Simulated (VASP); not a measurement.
Input of a VASP 6.6.1 run:

The input POSCAR:

```
MgSe
1.0
    0.0000000000      2.7362756103      2.7362756103
    2.7362756103      0.0000000000      2.7362756103
    2.7362756103      2.7362756103      0.0000000000
Mg Se
1 1
Direct
    0.0000000000      0.0000000000      0.0000000000
    0.5000000000      0.5000000000      0.5000000000
```

The input INCAR.step1:

```
SYSTEM = MgSe
PREC = Accurate
ENCUT = 500
EDIFF = 1E-8
ISMEAR = 0
SIGMA = 0.01
LREAL = .False.
LASPH = .True.
NELM = 100
ALGO = Normal
LWAVE = .True.
LCHARG = .False.
GGA = CA
```

The input INCAR.step2:

```
SYSTEM = MgSe
PREC = Accurate
ENCUT = 500
EDIFF = 1E-8
ISMEAR = 0
SIGMA = 0.01
LREAL = .False.
LASPH = .True.
NELM = 1
ALGO = Exact
LWAVE = .True.
LCHARG = .False.
GGA = CA
NBANDS = 34
LOPTICS = .True.
ISTART = 1
```

The input INCAR.step3:

```
SYSTEM = MgSe
PREC = Accurate
ENCUT = 500
EDIFF = 1E-8
ISMEAR = 0
SIGMA = 0.01
LREAL = .False.
LASPH = .True.
ALGO = EVGW0
LWAVE = .False.
LCHARG = .False.
GGA = CA
NELMGW = 1
NBANDS = 34
ENCUTGW = 60.0
NOMEGA = 48
PRECFOCK = Fast
ISTART = 1
NBANDSGW = 12
```

The input KPOINTS:

```
regular mesh
0
Gamma
  4 4 4
  0 0 0
```

Potentials or basis: VASP PAW LDA potentials, release 64 (Mg_GW, Se_GW).

Launch:

```console
$ cat potpaw_LDA.64/Mg_GW/POTCAR potpaw_LDA.64/Se_GW/POTCAR > POTCAR
$ cp INCAR.step1 INCAR
$ mpirun -np 1 vasp_std > vasp.out
$ cp INCAR.step2 INCAR
$ mpirun -np 1 vasp_std > vasp.out
$ cp INCAR.step3 INCAR
$ mpirun -np 1 vasp_std > vasp.out
```

(1) Estimate the quasiparticle gap.

(2) Estimate the least direct quasiparticle gap.

(3) Estimate the band gap on the k mesh, mean-field level.

Answers

(1) 2.58 eV.

(2) 3.50 eV.

(3) 1.59 eV, indirect (least direct gap 2.29 eV).

Caveat: the k points lie up to 0.50 Å⁻¹ apart; bands, screening cutoff and mesh are small and nothing is extrapolated, so the quasiparticle values aren't converged.

Run time: the VASP run behind this (2 atoms in its input) took 35 s on one MPI rank of AMD EPYC 9R45 (Zen 5). The host was shared with other jobs.
